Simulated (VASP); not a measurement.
## Ir: elastic constants with PBEsol

Ir:

```
Ir
1.0
     0.00000    1.90878    1.90878
     1.90878    0.00000    1.90878
     1.90878    1.90878    0.00000
Ir
1
Direct
  0.00000 0.00000 0.00000
```

* Program: VASP 6.6.1
* Task: elastic constants
* Functional: PBEsol
* Potentials or basis: VASP PAW PBE potentials, release 64 (Ir)
* Cutoff: 600 eV
* k mesh: 24 × 24 × 24
* Occupations: fermi-dirac, width 0.05 eV
* Spin: no spin polarisation
* Dipole correction: no
* Ions in elastic constants: relaxed
* Further INCAR settings: ALGO = Normal; EDIFF = 1e-08; NBANDS = 10; IBRION = 6; POTIM = 0.015; NSW = 1; ISIF = 3

- Elastic constants C11, C12, C44: 681, 283, 293 GPa
- Voigt bulk modulus: 415 GPa

Elastic tensor in Voigt notation (GPa, in the Cartesian axes of the cell as first typed):
```
681 283 283   0   0   0
283 681 283   0   0   0
283 283 681   0   0   0
  0   0   0 293   0   0
  0   0   0   0 293   0
  0   0   0   0   0 293
```

Clamped-ion elastic tensor (GPa):
```
681 283 283   0   0   0
283 681 283   0   0   0
283 283 681   0   0   0
  0   0   0 293   0   0
  0   0   0   0 293   0
  0   0   0   0   0 293
```

Wall time 26 min on 1 thread of Intel(R) Xeon(R) Platinum 8488C (Sapphire Rapids) (shared host), peak memory 1.2 GiB.

Note on the elastic constants: the cell is under a pressure of 5.2 GPa, the mean of the first three numbers on the first "in kB" line of OUTCAR. By the convention of its IBRION = 6 tables, VASP leaves the pressure out of the nine constants of the upper-left block (C11, C12, …, C33). The slopes of stress against strain, which give the moduli and decide stability, include it. So 5.2 GPa was added to those nine, and the others, such as C44, are unchanged. That makes C11 681 GPa in place of 676, and the Voigt bulk modulus 415 GPa in place of 410.

Caveat: the cell is under stress, which shifts elastic constants; the PAW data sets were made with another functional, which shifts forces and pressure a little.
